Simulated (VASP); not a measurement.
# CoO (Fm-3m) in VASP: further runs, part 2 of 2

VASP 6.6.1.

## 3. Single point, r2SCAN, collinear spin, ferromagnetic start

This run uses another cell than the first one, of 9.34 Å³/atom.

Input file POSCAR:

```
CoO
1.0
    0.0000000000      2.1057827859      2.1057827859
    2.1057827859      0.0000000000      2.1057827859
    2.1057827859      2.1057827859      0.0000000000
Co O
1 1
Direct
    0.0000000000      0.0000000000      0.0000000000
    0.5000000000      0.5000000000      0.5000000000
```

Input file INCAR.step1:

```
SYSTEM = CoO
  PREC = Accurate
  ENCUT = 660
  ISMEAR = -1
  SIGMA = 0.05
  LREAL = .FALSE.
  LASPH = .TRUE.
  NELM = 200
  ISPIN = 2
  MAGMOM = 2 0
  LMAXMIX = 4
  NBANDS = 18
  GGA = PE
  ALGO = Normal
  EDIFF = 1E-5
  LWAVE = .TRUE.
  LCHARG = .FALSE.
  GGA_COMPAT = .FALSE.
```

Input file INCAR.step2:

```
SYSTEM = CoO
  PREC = Accurate
  ENCUT = 660
  EDIFF = 1E-6
  ISMEAR = -1
  SIGMA = 0.05
  LREAL = .FALSE.
  LASPH = .TRUE.
  NELM = 200
  ALGO = Normal
  ISIF = 2
  LWAVE = .FALSE.
  LCHARG = .TRUE.
  ISPIN = 2
  MAGMOM = 2 0
  LORBIT = 11
  LMAXMIX = 4
  METAGGA = R2SCAN
  LMIXTAU = .TRUE.
  LELF = .TRUE.
  LVHAR = .TRUE.
  NBANDS = 18
  ISTART = 1
  GGA_COMPAT = .FALSE.
```

Input file KPOINTS:

```
Automatic mesh
0
G
  11 11 11
  0 0 0
```

Potentials or basis: VASP PAW PBE potentials, release 64 (Co, O).

The run is started by

```
> cat potpaw_PBE.64/Co/POTCAR potpaw_PBE.64/O/POTCAR > POTCAR
> cp INCAR.step1 INCAR
> mpirun -np 1 vasp_std > vasp.out
> cp INCAR.step2 INCAR
> mpirun -np 1 vasp_std > vasp.out
```

OUTCAR:

```text
SYSTEM = CoO
   PREC = Accurate
   ENCUT = 660
   EDIFF = 1E-6
   ISMEAR = -1
   LREAL = .FALSE.
   LASPH = .TRUE.
   NELM = 200
   ISIF = 2
   ISPIN = 2
   LORBIT = 11
   METAGGA = R2SCAN
   ISTART = 1

 ion  position               nearest neighbor table
   1  0.000  0.000  0.000-   2 2.11   2 2.11   2 2.11   2 2.11   2 2.11   2 2.11
   2  0.500  0.500  0.500-   1 2.11   1 2.11   1 2.11   1 2.11   1 2.11   1 2.11

  LATTYP: Found a face centered cubic cell.
 ALAT       =     4.2115655718

  Lattice vectors:

 A1 = (   0.0000000000,   2.1057827859,   2.1057827859)
 A2 = (   2.1057827859,   0.0000000000,   2.1057827859)
 A3 = (   2.1057827859,   2.1057827859,   0.0000000000)

Analysis of symmetry for initial positions (statically):
=====================================================================
 Subroutine PRICEL returns:
 Original cell was already a primitive cell.

 Routine SETGRP: Setting up the symmetry group for a
 face centered cubic supercell.

 Subroutine GETGRP returns: Found 48 space group operations
 (whereof 48 operations were pure point group operations)
 out of a pool of 48 trial point group operations.

The static configuration has the point symmetry O_h .

Analysis of symmetry for dynamics (positions and initial velocities):
=====================================================================
 Subroutine PRICEL returns:
 Original cell was already a primitive cell.

 Routine SETGRP: Setting up the symmetry group for a
 face centered cubic supercell.

 Subroutine GETGRP returns: Found 48 space group operations
 (whereof 48 operations were pure point group operations)
 out of a pool of 48 trial point group operations.

The dynamic configuration has the point symmetry O_h .

Analysis of structural, dynamic, and magnetic symmetry:
=====================================================================
 Subroutine PRICEL returns:
 Original cell was already a primitive cell.

 Routine SETGRP: Setting up the symmetry group for a
 face centered cubic supercell.

 Subroutine GETGRP returns: Found 48 space group operations
 (whereof 48 operations were pure point group operations)
 out of a pool of 48 trial point group operations.

The overall configuration has the point symmetry O_h .

 Subroutine INISYM returns: Found 48 space group operations
 (whereof 48 operations are pure point group operations),
 and found     1 'primitive' translations

----------------------------------------------------------------------------------------

                                     Primitive cell

  volume of cell :      18.6754

  direct lattice vectors                    reciprocal lattice vectors
     0.000000000  2.105782786  2.105782786    -0.237441394  0.237441394  0.237441394
     2.105782786  0.000000000  2.105782786     0.237441394 -0.237441394  0.237441394
     2.105782786  2.105782786  0.000000000     0.237441394  0.237441394 -0.237441394

  length of vectors
     2.978026575  2.978026575  2.978026575     0.411260558  0.411260558  0.411260558

  position of ions in fractional coordinates (direct lattice)
     0.000000000  0.000000000  0.000000000
     0.500000000  0.500000000  0.500000000

  ion indices of the primitive-cell ions
   primitive index   ion index
                 1           1
                 2           2

----------------------------------------------------------------------------------------

 KPOINTS: Automatic mesh

[... 57 lines left out ...]
 SYSTEM =  CoO
   PREC   = accura    normal or accurate (medium, high low for compatibility)
   ISTART =      1    job   : 0-new  1-cont  2-samecut
   ICHARG =      0    charge: 1-file 2-atom 10-const
   ISPIN  =      2    spin polarized calculation?
   LNONCOLLINEAR =      F non collinear calculations
   LSORBIT =      F    spin-orbit coupling
   LASPH  =      T    aspherical Exc in radial PAW
   ENCUT  =  660.0 eV  48.51 Ry    6.96 a.u.   6.24  6.24  6.24*2*pi/ulx,y,z
   NELM   =    200;   NELMIN=  2; NELMDL=  0     # of ELM steps
   EDIFF  = 0.1E-05   stopping-criterion for ELM
   LREAL  =      F    real-space projection
   EDIFFG = 0.1E-04   stopping-criterion for IOM
   NSW    =      0    number of steps for IOM
   IBRION =     -1    ionic relax: 0-MD 1-quasi-New 2-CG
   NFREE  =      0    steps in history (QN), initial steepest desc. (CG)
   ISIF   =      2    stress and relaxation
   ISYM   =      2    0-nonsym 1-usesym 2-fastsym
   POTIM  = 0.5000    time-step for ionic-motion
   TEBEG  =    0.0;   TEEND  =   0.0 temperature during run
   PSTRESS=    0.0 pullay stress
   NELECT =      15.0000    total number of electrons
   NUPDOWN=      -1.0000    fix difference up-down
   EMIN   =  10.00;   EMAX   =-10.00  energy-range for DOS
   EFERMI =   0.00;   METHOD = LEGACY
   ISMEAR =    -1;   SIGMA  =   0.05  broadening in eV -4-tet -1-fermi 0-gaus
   EFERMI_NEDOS =   21; number of points for ismear=-14 and -15
   IALGO  =     38    algorithm
   IMIX   =      4    mixing-type and parameters
     AMIX     =   0.40;   BMIX     =  1.00
     AMIX_MAG =   1.60;   BMIX_MAG =  1.00
  volume/ion in A,a.u.               =       9.34        63.01
  Fermi-wavevector in a.u.,A,eV,Ry     =   1.521768  2.875724 31.508056  2.315777
  Thomas-Fermi vector in A             =   2.630438
   LORBIT       =     11    0 simple, 1 ext, 2 COOP (PROOUT), +10 PAW based schemes
   METAGGA = R2SCAN    functional components
   LHFCALC =     F    Hartree Fock is set to
   AEXX    =    0.0000 exact exchange contribution
   IVDW    =     0    specifies the selected vdW correction
   LEPSILON=     F    determine dielectric tensor
   LRPA    =     F    only Hartree local field effects (RPA)
 spin polarized calculation
  energy-cutoff  :      660.00
  volume of cell :       18.68
 maximum number of plane-waves:       730
 NGX is ok and might be reduce to    28

 number of electron      15.0000001 magnetization       2.9998676

 Free energy of the ion-electron system (eV)
  ---------------------------------------------------
  ext. energy  EPLUGINS =         0.00000000
  ---------------------------------------------------
  free energy    TOTEN  =       -21.08540289 eV

  energy without entropy =      -21.05393169  energy(sigma->0) =      -21.06966729

 E-fermi :   8.2647     XC(G=0): -13.3119

 val. band max:        8.2557975895   @ k =  -0.4545   0.3636   0.1818
 cond. band min:       8.2697036802   @ k =  -0.3636   0.4545   0.0909
 fundamental gap:      0.0139060907
 Fermi energy:         8.2647204104

 spin component 1

 k-point     1 :       0.0000    0.0000    0.0000
  band No.  band energies     occupation
      1     -13.3072      1.00000
      2       4.2037      1.00000
      3       4.2037      1.00000
      4       4.5838      1.00000
      5       4.5838      1.00000
      6       4.5838      1.00000
[... 493 lines left out ...]
     17      37.4409      0.00000
     18      39.0266      0.00000

 [... further k-points ...]

 spin component 2

 k-point     1 :       0.0000    0.0000    0.0000
  band No.  band energies     occupation
      1     -12.7487      1.00000
      2       5.5581      1.00000
      3       5.5581      1.00000
      4       5.5581      1.00000
      5       7.0875      1.00000
      6       7.0875      1.00000
[... 493 lines left out ...]
     17      38.5754      0.00000
     18      40.3020      0.00000

 [... further k-points ...]
[... 5 lines left out ...]
  --------------------------------------------------------------------------------------
  -------------------------------------------------------------------------------------
  Total       -0.0552410     -0.0552410     -0.0552410      0.0000000      0.0000000     -0.0000000
  in kB       -4.7391601     -4.7391601     -4.7391601      0.0000000      0.0000000     -0.0000000
  external PRESSURE =      -4.7391601 kB  Pullay stress =       0.0000000 kB

 VOLUME and BASIS-vectors are now :
 -----------------------------------------------------------------------------
  energy-cutoff  :      660.00
  volume of cell :       18.68
      direct lattice vectors                 reciprocal lattice vectors
     0.000000000  2.105782786  2.105782786    -0.237441394  0.237441394  0.237441394
     2.105782786  0.000000000  2.105782786     0.237441394 -0.237441394  0.237441394
     2.105782786  2.105782786  0.000000000     0.237441394  0.237441394 -0.237441394

 POSITION                                       TOTAL-FORCE (eV/Angst)
 -----------------------------------------------------------------------------------
      0.00000      0.00000      0.00000        -0.000000      0.000000     -0.000000
      2.10578      2.10578      2.10578         0.000000     -0.000000      0.000000
 -----------------------------------------------------------------------------------
    total drift:                                0.000000      0.000000      0.000000

  FREE ENERGIE OF THE ION-ELECTRON SYSTEM (eV)
  ---------------------------------------------------
  free  energy   TOTEN  =       -21.0854028884 eV

  energy  without entropy=      -21.0539316924  energy(sigma->0) =      -21.06966729

 total charge

# of ion       s       p       d       tot
------------------------------------------
    1        0.307   0.390   7.126   7.823
    2        1.553   3.498   0.000   5.050
--------------------------------------------------
tot          1.859   3.888   7.126  12.873

 magnetization (x)

# of ion       s       p       d       tot
------------------------------------------
    1        0.024   0.020   2.646   2.689
    2        0.030   0.263   0.000   0.293
--------------------------------------------------
tot          0.054   0.283   2.646   2.982
```

It took 8.4 min on 1 thread of Oxide Virtual Turin-like, shared host; peak memory 0.18 GiB.

What came out:

```yaml
Free_energy: -21.0854 eV
Pressure: -0.5 GPa
Band_gap_on_the_k_mesh: zero (filled and empty bands overlap)
Net_moment: 3.00 μB per cell
Site_moments: Co +2.69; O +0.29 μB
Valence_electrons_inside_the_program's_atomic_spheres: Co 7.82; O 5.05
```

Caveat: the PAW data sets were made with another functional, which shifts forces and pressure a little; a cell with one magnetic atom can't hold antiferromagnetic order, which such compounds often take; semilocal functionals often make such compounds metallic where correlation or magnetic order opens a gap, which also shifts bond lengths. With open d or f shells a metallic result of r2SCAN can be an artefact of self-interaction; +U or a hybrid may open a gap.

## 4. Relaxation of cell and atoms, r2SCAN, collinear spin, ferromagnetic start

This run uses another cell than the first one, of 9.68 Å³/atom.

Input file POSCAR:

```
CoO
1.0
    0.0000000000      2.1315016600      2.1315016600
    2.1315016600      0.0000000000      2.1315016600
    2.1315016600      2.1315016600      0.0000000000
Co O
1 1
Direct
    0.0000000000      0.0000000000      0.0000000000
    0.5000000000      0.5000000000      0.5000000000
```

Input file INCAR.step1:

```
SYSTEM = CoO
PREC = Accurate ; ENCUT = 660
ISMEAR = -1 ; SIGMA = 0.05
LREAL = .False. ; LASPH = .True.
NELM = 200 ; ISPIN = 2
MAGMOM = 2 0 ; LMAXMIX = 4
GGA = PE ; ALGO = Normal
EDIFF = 1E-5 ; LWAVE = .True.
LCHARG = .False. ; GGA_COMPAT = .False.
IBRION = 2 ; ISIF = 3
EDIFFG = -0.005 ; NELMIN = 4
NSW = 100
```

Input file INCAR.step2:

```
SYSTEM = CoO
PREC = Accurate ; ENCUT = 660
EDIFF = 1E-7 ; ISMEAR = -1
SIGMA = 0.05 ; LREAL = .False.
LASPH = .True. ; NELM = 200
ALGO = Normal ; ISIF = 3
LWAVE = .False. ; LCHARG = .False.
ISPIN = 2 ; MAGMOM = 2 0
LORBIT = 11 ; LMAXMIX = 4
METAGGA = R2SCAN ; LMIXTAU = .True.
IBRION = 2 ; NSW = 60
EDIFFG = -0.01 ; ISTART = 1
GGA_COMPAT = .False. ; NELMIN = 4
```

Input file KPOINTS:

```
Automatic mesh
0
Gamma
  11 11 11
  0 0 0
```

The run is started by

```
> cat potpaw_PBE.64/Co/POTCAR potpaw_PBE.64/O/POTCAR > POTCAR
> cp INCAR.step1 INCAR
> mpirun -np 1 vasp_std > vasp.out
> cp INCAR.step2 INCAR
> mpirun -np 1 vasp_std > vasp.out
```

Run time: 16 min. Hardware: 1 thread of Oxide Virtual Turin-like, shared host; peak memory 0.18 GiB.

Results (log left out):

```
Free energy                                           : -21.0874 eV
Relaxed volume                                        : 9.32 Å³/atom
Relaxed cell                                          : a = 2.976 Å, b = 2.976 Å, c = 2.976 Å, α = 60.00°, β = 60.00°, γ = 60.00°
Space group after relaxing (to 0.1 Å)                 : Fm-3m (No. 225)
Energy gained by relaxing                             : 9.1 meV/atom
Ionic steps                                           : 3
Pressure after relaxing                               : 0.0 GPa
Band gap on the k mesh                                : zero (filled and empty bands overlap)
Net moment                                            : 3.00 μB per cell
Site moments                                          : Co +2.69; O +0.29 μB
Valence electrons inside the program's atomic spheres : Co 7.83; O 5.05
```

The path:
| step | energy change (eV) | largest force (eV/Å) | pressure (GPa) | volume (Å³) |
| --- | --- | --- | --- | --- |
| 1 | 0.0000 | 0.0000 | -7.66 | 19.37 |
| 2 | -0.0072 | 0.0000 | 6.78 | 18.10 |
| 3 | -0.0183 | 0.0000 | 0.00 | 18.64 |

Final structure:
```yaml
crystal:
  lattice:
    - [0.00000, 2.10431, 2.10431]
    - [2.10431, 0.00000, 2.10431]
    - [2.10431, 2.10431, 0.00000]
  atoms:
    - { symbol: Co, position: [0.00000, 0.00000, 0.00000] }
    - { symbol: O, position: [0.50000, 0.50000, 0.50000] }
```

Levels at points of the mesh, in eV from the Fermi level:
Spin up:
```tsv
k point	band 6	band 7	band 8	band 9	band 10	band 11	band 12
(0.00, 0.00, 0.00)	-3.69	-3.44	-3.44	-3.44	1.59	17.67	18.94
```
Spin down:
```tsv
k point	band 3	band 4	band 5	band 6	band 7	band 8	band 9	band 10
(0.00, 0.00, 0.00)	-2.72	-2.72	-1.18	-1.18	-1.18	0.98	0.98	2.39
```

Caveat: the PAW data sets were made with another functional, which shifts forces and pressure a little; a cell with one magnetic atom can't hold antiferromagnetic order, which such compounds often take; semilocal functionals often make such compounds metallic where correlation or magnetic order opens a gap, which also shifts bond lengths. With open d or f shells a metallic result of r2SCAN can be an artefact of self-interaction; +U or a hybrid may open a gap.

## 5. The runs side by side

| task | level | potentials or basis | cell | cutoff (eV) | gap on the mesh (eV) | pressure (GPa) | moment (μB) |
| --- | --- | --- | --- | --- | --- | --- | --- |
| single point | PBE | VASP PAW PBE potentials, release 64 (Co_sv, O_h) | a = 3.034 Å, angles 60.0°, 2 atoms | 1340 | none | -5.8 | 2.96 |
| single point | r2SCAN | VASP PAW PBE potentials, release 64 (Co, O) | a = 2.978 Å, angles 60.0°, 2 atoms | 660 | none | -0.5 | 3.00 |
| relaxation of cell and atoms | r2SCAN | VASP PAW PBE potentials, release 64 (Co, O) | relaxed from a = 3.014 Å, angles 60.0°, 2 atoms | 660 | none | 0.0 | 3.00 |

Alike in all rows: spin collinear, ferromagnetic start; k mesh 11 × 11 × 11; smearing fermi-dirac 0.05 eV.

Caveats: a cell with one magnetic atom can't hold antiferromagnetic order, which such compounds often take; semilocal functionals often make such compounds metallic where correlation or magnetic order opens a gap, which also shifts bond lengths; the PAW data sets were made with another functional, which shifts forces and pressure a little (at least some runs); the cell stands under tension (at least some runs).

Total energies depend on the potentials used, so only differences within one code and one set of settings carry meaning.
